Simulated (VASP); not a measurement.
# Rb3Sc2N3 (P6mm) in VASP: single point with PBE

Aim: the single point of Rb3Sc2N3 with PBE.

Program: VASP 6.6.1. These are calculated values, not measurements. Logs are shortened: lines on timing, memory, paths and dates and some standing lists are left out, and cuts for length are marked.

## Step 1: The cell of the first run

Symmetry: P6mm, No. 183, hexagonal system. The conventional cell has a = 7.274 Å, b = 7.274 Å, c = 6.013 Å, α = 90.00°, β = 90.00°, γ = 120.00°. Within 3.9 Å of Rb (site symmetry 2mm) lie 2 N at 2.99 to 3.02 Å and 4 Rb at 3.64 Å and 4 Sc at 3.67 Å. Within 2.8 Å of Sc (site symmetry 3m) lie 3 N at 2.10 Å. Within 2.8 Å of N (site symmetry 2mm) lie 2 Sc at 2.10 Å.

The cell was generated, and may not be a known phase.

## Step 2: Single point, PBE

INCAR reads:

```
  PREC = Accurate
  ENCUT = 600
  EDIFF = 1E-6
  ISMEAR = 0
  SIGMA = 0.15
  LREAL = False
  LASPH = True
  NELM = 120
  ALGO = Normal
  ISIF = 2
  LWAVE = False
  LCHARG = False
  GGA = PE
  NBANDS = 42
  GGA_COMPAT = False
```

KPOINTS reads:

```
regular mesh
0
Gamma
  2 2 2
```

POSCAR reads:

```
Rb3Sc2N3
1.0
    7.2744571535      0.0000000000      0.0000000000
   -3.6372285768      6.2998646937      0.0000000000
    0.0000000000      0.0000000000      6.0126711061
Rb Sc N
3 2 3
Direct
    0.5000000000      0.0000000000      0.0595684903
    0.0000000000      0.5000000000      0.0595684903
    0.5000000000      0.5000000000      0.0595684903
    0.3333333333      0.6666666667      0.5598764778
    0.6666666667      0.3333333333      0.5598764778
    0.5000000000      0.0000000000      0.5616878411
    0.0000000000      0.5000000000      0.5616878411
    0.5000000000      0.5000000000      0.5616878411
```

Potentials or basis: VASP PAW PBE potentials, release 64 (Rb_sv, Sc_sv, N).

The run is started by

```bash
> cat potpaw_PBE.64/Rb_sv/POTCAR potpaw_PBE.64/Sc_sv/POTCAR potpaw_PBE.64/N/POTCAR > POTCAR
> mpirun -np 1 vasp_std > vasp.out
```

OUTCAR:

```text
PREC = Accurate
   ENCUT = 600
   EDIFF = 1E-6
   ISMEAR = 0
   LREAL = False
   LASPH = True
   NELM = 120
   ISIF = 2
   GGA = PE

 ion  position               nearest neighbor table
   1  0.500  0.000  0.060-   6 2.99   6 3.02   2 3.64   2 3.64   3 3.64   3 3.64   5 3.67   4 3.67
                             4 3.67   5 3.67
   2  0.000  0.500  0.060-   7 2.99   7 3.02   1 3.64   1 3.64   3 3.64   3 3.64   5 3.67   4 3.67
                             4 3.67   5 3.67
   3  0.500  0.500  0.060-   8 2.99   8 3.02   2 3.64   2 3.64   1 3.64   1 3.64   5 3.67   4 3.67
                             4 3.67   5 3.67
   4  0.333  0.667  0.560-   7 2.10   6 2.10   8 2.10   2 3.67   1 3.67   3 3.67   2 3.67   1 3.67
                             3 3.67
   5  0.667  0.333  0.560-   7 2.10   6 2.10   8 2.10   2 3.67   1 3.67   3 3.67   2 3.67   1 3.67
                             3 3.67
   6  0.500  0.000  0.562-   4 2.10   5 2.10   1 2.99   1 3.02
   7  0.000  0.500  0.562-   4 2.10   5 2.10   2 2.99   2 3.02
   8  0.500  0.500  0.562-   4 2.10   5 2.10   3 2.99   3 3.02

  LATTYP: Found a hexagonal cell.
 ALAT       =     7.2744571535
 C/A-ratio  =     0.8265456761

  Lattice vectors:

 A1 = (   7.2744571535,   0.0000000000,   0.0000000000)
 A2 = (  -3.6372285768,   6.2998646937,   0.0000000000)
 A3 = (   0.0000000000,   0.0000000000,   6.0126711061)

Analysis of symmetry for initial positions (statically):
=====================================================================
 Subroutine PRICEL returns:
 Original cell was already a primitive cell.

 Routine SETGRP: Setting up the symmetry group for a
 hexagonal supercell.

 Subroutine GETGRP returns: Found 12 space group operations
 (whereof 12 operations were pure point group operations)
 out of a pool of 24 trial point group operations.

The static configuration has the point symmetry C_6v.

Analysis of symmetry for dynamics (positions and initial velocities):
=====================================================================
 Subroutine PRICEL returns:
 Original cell was already a primitive cell.

 Routine SETGRP: Setting up the symmetry group for a
 hexagonal supercell.

 Subroutine GETGRP returns: Found 12 space group operations
 (whereof 12 operations were pure point group operations)
 out of a pool of 24 trial point group operations.

The dynamic configuration has the point symmetry C_6v.
[... 93 lines left out ...]
   NSW    =      0    number of steps for IOM
   IBRION =     -1    ionic relax: 0-MD 1-quasi-New 2-CG
   NFREE  =      0    steps in history (QN), initial steepest desc. (CG)
   ISIF   =      2    stress and relaxation
   ISYM   =      2    0-nonsym 1-usesym 2-fastsym
   POTIM  = 0.5000    time-step for ionic-motion
   TEBEG  =    0.0;   TEEND  =   0.0 temperature during run
   PSTRESS=    0.0 pullay stress
   NELECT =      64.0000    total number of electrons
   NUPDOWN=      -1.0000    fix difference up-down
   EMIN   =  10.00;   EMAX   =-10.00  energy-range for DOS
   EFERMI =   0.00;   METHOD = LEGACY
   ISMEAR =     0;   SIGMA  =   0.15  broadening in eV -4-tet -1-fermi 0-gaus
   EFERMI_NEDOS =   21; number of points for ismear=-14 and -15
   IALGO  =     38    algorithm
   IMIX   =      4    mixing-type and parameters
     AMIX     =   0.40;   BMIX     =  1.00
     AMIX_MAG =   1.60;   BMIX_MAG =  1.00
  volume/ion in A,a.u.               =      34.44       232.44
  Fermi-wavevector in a.u.,A,eV,Ry     =   1.006318  1.901665 13.778281  1.012675
  Thomas-Fermi vector in A             =   2.139052
   LORBIT       =      0    0 simple, 1 ext, 2 COOP (PROOUT), +10 PAW based schemes
   GGA     = PE    functional components
   LHFCALC =     F    Hartree Fock is set to
   AEXX    =    0.0000 exact exchange contribution
   IVDW    =     0    specifies the selected vdW correction
   LEPSILON=     F    determine dielectric tensor
   LRPA    =     F    only Hartree local field effects (RPA)
 non-spin polarized calculation
 Gauss-broadening in eV      SIGMA  =   0.15
  energy-cutoff  :      600.00
  volume of cell :      275.55
 maximum number of plane-waves:      9228
 NGX is ok and might be reduce to    60

 number of electron      63.9999997 magnetization

 Free energy of the ion-electron system (eV)
  ---------------------------------------------------
  ext. energy  EPLUGINS =         0.00000000
  ---------------------------------------------------
  free energy    TOTEN  =       -39.78384244 eV

  energy without entropy =      -39.71659472  energy(sigma->0) =      -39.75021858

 E-fermi :   0.5727     XC(G=0):  -6.8389

 val. band max:        0.5324989030   @ k =   0.5000   0.0000   0.0000
 cond. band min:       0.9272721827   @ k =   0.0000   0.0000   0.5000
 fundamental gap:      0.3947732796
 Fermi energy:         0.5726529058

 k-point     1 :       0.0000    0.0000    0.0000
  band No.  band energies     occupation
      1     -47.6830      2.00000
      2     -47.6813      2.00000
      3     -27.8933      2.00000
      4     -27.7721      2.00000
      5     -27.7721      2.00000
      6     -26.7426      2.00000
[... 169 lines left out ...]
     41       3.7918      0.00000
     42       4.3944      0.00000

------------------------ aborting loop because EDIFF is reached ----------------------------------------

  FORCE on cell =-STRESS in cart. coord.  units (eV):
  Direction    XX          YY          ZZ          XY          YZ          ZX
  --------------------------------------------------------------------------------------
  -------------------------------------------------------------------------------------
  Total       -0.6993102     -0.6993102      0.3372371      0.0000000      0.0000000     -0.0000000
  in kB       -4.0661292     -4.0661292      1.9608605      0.0000000      0.0000000     -0.0000000
  external PRESSURE =      -2.0571326 kB  Pullay stress =       0.0000000 kB

 VOLUME and BASIS-vectors are now :
 -----------------------------------------------------------------------------
  energy-cutoff  :      600.00
  volume of cell :      275.55
      direct lattice vectors                 reciprocal lattice vectors
     7.274457154  0.000000000  0.000000000     0.137467302  0.079366784  0.000000000
    -3.637228577  6.299864694  0.000000000     0.000000000  0.158733568  0.000000000
     0.000000000  0.000000000  6.012671106     0.000000000  0.000000000  0.166315433

 POSITION                                       TOTAL-FORCE (eV/Angst)
 -----------------------------------------------------------------------------------
      3.63723      0.00000      0.35817         0.000000      0.000000      0.002132
     -1.81861      3.14993      0.35817         0.000000      0.000000      0.002132
      1.81861      3.14993      0.35817         0.000000      0.000000      0.002132
     -0.00000      4.19991      3.36635         0.000000      0.000000      0.009239
      3.63723      2.09995      3.36635         0.000000      0.000000      0.009239
      3.63723      0.00000      3.37724         0.000000      0.000000     -0.008291
     -1.81861      3.14993      3.37724        -0.000000     -0.000000     -0.008291
      1.81861      3.14993      3.37724        -0.000000     -0.000000     -0.008291
 -----------------------------------------------------------------------------------
    total drift:                               -0.000000     -0.000000      0.000669

  FREE ENERGIE OF THE ION-ELECTRON SYSTEM (eV)
  ---------------------------------------------------
  free  energy   TOTEN  =       -39.7838424385 eV

  energy  without entropy=      -39.7165947194  energy(sigma->0) =      -39.75021858
```

Run time: 79 s. Hardware: 1 thread of Intel Xeon 8481C, shared host; peak memory 0.45 GiB.

What came out:

- Free energy: -39.7838 eV
- Pressure: -0.2 GPa
- Largest force: 0.009 eV/Å
- Band gap on the k mesh: zero (bands 32 and 33 overlap by 0.39 eV)

Forces in eV/Å, atoms in the order of the input:
```
Rb   0.000  0.000  0.002
Rb   0.000  0.000  0.002
Rb   0.000  0.000  0.002
Sc   0.000  0.000  0.009
Sc   0.000  0.000  0.009
N    0.000  0.000 -0.008
N    0.000  0.000 -0.008
N    0.000  0.000 -0.008
```

Stress tensor (GPa, compression positive):
```
-0.41  0.00  0.00
 0.00 -0.41  0.00
 0.00  0.00  0.20
```

Levels at points of the mesh, in eV from the Fermi level:
| k point | band 28 | band 29 | band 30 | band 31 | band 32 | band 33 | band 34 | band 35 | band 36 | band 37 |
| --- | --- | --- | --- | --- | --- | --- | --- | --- | --- | --- |
| (0.00, 0.00, 0.00) | -0.87 | -0.87 | -0.63 | -0.53 | -0.53 | 0.41 | 1.27 | 1.58 | 1.64 | 2.07 |
| (0.50, 0.00, 0.00) | -0.90 | -0.83 | -0.74 | -0.72 | -0.09 | -0.04 | 0.77 | 1.90 | 2.15 | 2.36 |
| (0.00, 0.00, 0.50) | -1.49 | -1.49 | -0.66 | -0.66 | 0.35 | 0.42 | 0.63 | 1.58 | 1.60 | 2.62 |
| (0.50, 0.00, 0.50) | -1.45 | -1.18 | -1.13 | -0.81 | -0.13 | 0.95 | 1.15 | 1.28 | 1.89 | 2.50 |

Caveat: the k points lie up to 0.52 Å⁻¹ apart; semilocal functionals underestimate gaps, and a narrow one can read as zero.

The gap in the log of VASP goes by the Fermi energy; the results here count the filled bands.